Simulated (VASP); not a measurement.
Wanted: the native input for a VASP 6.6.1 run.

| Item | Value |
| --- | --- |
| Task | single point |
| Functional | PBE |
| Potentials or basis | VASP PAW PBE potentials, release 64 (H, Si, Cl) |
| Cutoff | 400 eV |
| k mesh | 1 × 1 × 1 |
| Occupations | fermi-dirac, width 0.02 eV |
| Spin | no spin polarisation |
| Dipole correction | no |
| Further INCAR settings | LREAL = Auto; ALGO = Normal; EDIFF = 1e-06; NBANDS = 76; NELMDL = -8 |

The structure of Si20H8Cl3 lies in POSCAR:

```
Si20H8Cl3
1.0
    7.6791800000      0.0000000000      0.0000000000
    0.0000000000      7.6791800000      0.0000000000
    0.0000000000      0.0000000000     21.2197350000
H Si Cl
8 20 3
Direct
    0.4093926695      0.0000000000      0.0471259420
    0.0906086327      0.0000000000      0.0471259420
    0.9093939718      0.0000000000      0.0471259420
    0.5906099349      0.0000000000      0.0471259420
    0.4093926695      0.5000013022      0.0471259420
    0.0906086327      0.5000013022      0.0471259420
    0.9093939718      0.5000013022      0.0471259420
    0.5906099349      0.5000013022      0.0471259420
    0.2500006511      0.0000000000      0.0879134447
    0.7500019533      0.0000000000      0.0879134447
    0.2500006511      0.5000013022      0.0879134447
    0.7500019533      0.5000013022      0.0879134447
    0.2745735873      0.2511856735      0.1545636644
    0.7577241320      0.2545844739      0.1453364050
    0.2323555380      0.7499498644      0.1511234707
    0.7337502181      0.7502623978      0.1530603469
    0.0092848455      0.2539203405      0.2045218755
    0.5283376611      0.2673332309      0.2154315311
   -0.0056516451      0.7415114635      0.2171563405
    0.4807023667      0.7603676434      0.2156435978
   -0.0141551572      0.0014454668      0.2730005818
    0.4985818798      0.0048963561      0.2742776948
   -0.0092718233      0.4886068565      0.2757762998
    0.5007305468      0.5159925930      0.2799893590
    0.2342828271      0.1164317023      0.2938019726
    0.7428267081      0.0800606315      0.3321860523
    0.2402990944      0.4073221360      0.3244102719
    0.7392846632      0.3964746236      0.3295187240
    0.7678293776      0.0301334257      0.4261457554
    0.2637911860      0.4545016525      0.4204011030
    0.7864381353      0.4950398350      0.4180259556
```

The input as run:

INCAR

```
SYSTEM = Si20H8Cl3
PREC     = Accurate       ! precision mode
ENCUT    = 400            ! plane-wave cutoff, eV
EDIFF    = 1E-6           ! SCF threshold, eV
ISMEAR   = -1             ! smearing method
SIGMA    = 0.02           ! smearing width, eV
LREAL    = Auto         
LASPH    = .True.         ! aspherical terms in the spheres
NELM     = 120            ! most SCF steps
ALGO     = Normal         ! electronic algorithm
ISIF     = 2              ! what is computed and relaxed
LWAVE    = .False.        ! write WAVECAR
LCHARG   = .False.        ! write CHGCAR
GGA      = PE             ! functional
NBANDS   = 76             ! bands
GGA_COMPAT= .False.      
NELMDL   = -8
```

KPOINTS

```
Automatic mesh
0
Gamma
  1 1 1
  0 0 0
```

Potentials or basis: VASP PAW PBE potentials, release 64 (H, Si, Cl).

Run with:

```console
$ cat potpaw_PBE.64/H/POTCAR potpaw_PBE.64/Si/POTCAR potpaw_PBE.64/Cl/POTCAR > POTCAR
$ mpirun -np 1 vasp_gam > vasp.out
```

It gave:

| Quantity | Value |
| --- | --- |
| Largest force | 1.266 eV/Å |
| Band gap on the k mesh | zero (an odd number of electrons rules out a gap without spin polarisation) |

Caveat: the k points lie up to 0.82 Å⁻¹ apart, too coarse for converged energies and pressures of a metal; there is no dipole correction, which matters where the two faces differ; an odd number of electrons without spin polarisation forces a metal; a magnetic or distorted state may lie lower.

It took 3.9 min on 1 thread of Intel Xeon 8481C, on a shared host, peak memory 0.69 GiB.
